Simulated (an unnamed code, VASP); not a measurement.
Mg2Ge3: VASP beside the unnamed code

INCAR

```
SYSTEM = Mg2Ge3
PREC = Accurate
ENCUT = 600
EDIFF = 1E-6
ISMEAR = 0
SIGMA = 0.1
LREAL = .False.
LASPH = .True.
NELM = 100
ALGO = Normal
ISIF = 3
LWAVE = .False.
LCHARG = .False.
GGA = PE
IBRION = 2
NSW = 90
EDIFFG = -0.04
```

Contents of KPOINTS:

```
regular mesh
0
Gamma
  4 4 4
  0 0 0
```

POSCAR

```
Mg2Ge3
1.0
   -3.9191835900      3.9191835900      3.9191835900
    3.9191835900     -3.9191835900      3.9191835900
    3.9191835900      3.9191835900     -3.9191835900
Mg Ge
4 6
Direct
    0.0000000000      0.2500000000      0.5000000000
    0.2500000000      0.2500000000      0.2500000000
    0.2500000000      0.5000000000      0.0000000000
    0.5000000000      0.0000000000      0.2500000000
    0.6250000000      0.2500000000      0.8750000000
    0.8750000000      0.6250000000      0.2500000000
    0.7500000000      0.6250000000      0.8750000000
    0.2500000000      0.8750000000      0.6250000000
    0.8750000000      0.7500000000      0.6250000000
    0.6250000000      0.8750000000      0.7500000000
```

Input for the unnamed code:

```yaml
crystal:
  lattice:
    - [-3.91918359, 3.91918359, 3.91918359]
    - [3.91918359, -3.91918359, 3.91918359]
    - [3.91918359, 3.91918359, -3.91918359]
  atoms:
    - { symbol: Mg, position: [0.0, 0.25, 0.5] }
    - { symbol: Mg, position: [0.25, 0.25, 0.25] }
    - { symbol: Mg, position: [0.25, 0.5, 0.0] }
    - { symbol: Mg, position: [0.5, 0.0, 0.25] }
    - { symbol: Ge, position: [0.625, 0.25, 0.875] }
    - { symbol: Ge, position: [0.875, 0.625, 0.25] }
    - { symbol: Ge, position: [0.75, 0.625, 0.875] }
    - { symbol: Ge, position: [0.25, 0.875, 0.625] }
    - { symbol: Ge, position: [0.875, 0.75, 0.625] }
    - { symbol: Ge, position: [0.625, 0.875, 0.75] }
basis:
  ecutwfc: 420
kpoints:
  mp_grid: { grid: [4, 4, 4] }
hamiltonian:
  xc: pbe
scf:
  occupations: { method: gaussian, width: 0.1 }
  lower_state_search: "off"
output:
  forces: true
  stress: true
  eigenvalues: true
relax:
  adjacent_minimum: "off"
  f_tol: 0.04
  max_steps: 70
  cell: { stress_tol: 0.4 }
```

Alike in both runs: task relaxation of cell and atoms; functional PBE; k mesh 4 × 4 × 4; occupations gaussian, width 0.1 eV; no spin polarisation.

|  | VASP | unnamed code |
| --- | --- | --- |
| version | VASP 6.6.1 | unnamed code |
| potentials or method | VASP PAW PBE potentials, release 64 (Mg, Ge_d), cutoff 600 eV | scalar-relativistic, plane waves, PAW |
| valence electrons in the cell | 92 | 124 |

|  | VASP | unnamed code | unnamed code less VASP |
| --- | --- | --- | --- |
| gap on the k mesh at the Fermi level, each at its own relaxed structure (eV) | none | none | - |
| relaxed volume (Å³/atom) | 28.71 | 28.76 | +0.049 |
| relaxed length of the cell vector where the two differ most in proportion (Å) | 7.198 | 7.202 | +0.0041 |

A gap of «none» marks a metal or a gap that the smearing closes. VASP's potentials hold 92 valence electrons a cell and the unnamed code's 124, so a difference there can come from the potentials and not from the codes.

Noted on VASP's run: the volume moved by over 15 %.

Cost of the runs:

- unnamed code: 88 s of wall time on 1 thread of an Arm Neoverse V1, started by `dft run input.yaml --threads 1 --pin off --max-ram 2560MiB --backend cpu --events-out ev --progress --plain --runs-dir out`.

Each run was timed once on a host shared with other jobs, which can slow it. The unnamed code's time covers its whole relaxation, of 6 steps. The unnamed code was a development build. These times show the scale of the cost.
